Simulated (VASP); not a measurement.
Write the native input for VASP 6.6.1 that does the following.

* Task: single point
* Functional: PBE
* Potentials or basis: VASP PAW PBE potentials, release 64 (Fe_sv, S)
* Cutoff: 690 eV
* k mesh: 4 × 4 × 4
* Occupations: gaussian, width 0.01 eV
* Spin: no spin polarisation
* Dipole correction: no
* Further INCAR settings: ALGO = Normal; EDIFF = 1e-06; NBANDS = 68

The structure of FeS2 lies in POSCAR:

```
FeS2
1.0
    5.4568509429      0.0000000000      0.0000000000
    0.0000000000      5.4568509429      0.0000000000
    0.0000000000      0.0000000000      5.4568509429
Fe S
4 8
Direct
    0.0000000000      0.5000000000      0.5000000000
    0.5000000000      0.5000000000      0.0000000000
    0.5000000000      0.0000000000      0.5000000000
    0.0000000000      0.0000000000      0.0000000000
    0.3826532222      0.1173467778      0.8826532222
    0.1173467778      0.8826532222      0.3826532222
    0.8826532222      0.3826532222      0.1173467778
    0.6173467778      0.6173467778      0.6173467778
    0.3826532222      0.3826532222      0.3826532222
    0.1173467778      0.6173467778      0.8826532222
    0.8826532222      0.1173467778      0.6173467778
    0.6173467778      0.8826532222      0.1173467778
```

These files were run (other wordings do the same):

INCAR

```
SYSTEM = FeS2
PREC = Accurate
ENCUT = 690
EDIFF = 1E-6
ISMEAR = 0
SIGMA = 0.01
LREAL = .FALSE.
LASPH = .TRUE.
NELM = 120
ALGO = Normal
ISIF = 2
LWAVE = .FALSE.
LCHARG = .FALSE.
GGA = PE
NBANDS = 68
GGA_COMPAT = .FALSE.
```

KPOINTS

```
Automatic mesh
0
G
  4 4 4
  0 0 0
```

Potentials or basis: VASP PAW PBE potentials, release 64 (Fe_sv, S).

Command:

```sh
$ cat potpaw_PBE.64/Fe_sv/POTCAR potpaw_PBE.64/S/POTCAR > POTCAR
$ mpirun -np 1 vasp_std > vasp.out
```

Results of the run:

```json
{
 "Pressure": "-5.1 GPa",
 "Largest force": "0.072 eV/Å",
 "Band gap on the k mesh": "0.40 eV (least direct gap 0.44 eV)"
}
```

Caveat: the cell stands under tension.

Wall time 4.1 min on 1 thread of Intel(R) Xeon(R) Platinum 8259CL CPU @ 2.50GHz (Skylake/Cascade Lake) (shared host), peak memory 0.39 GiB.
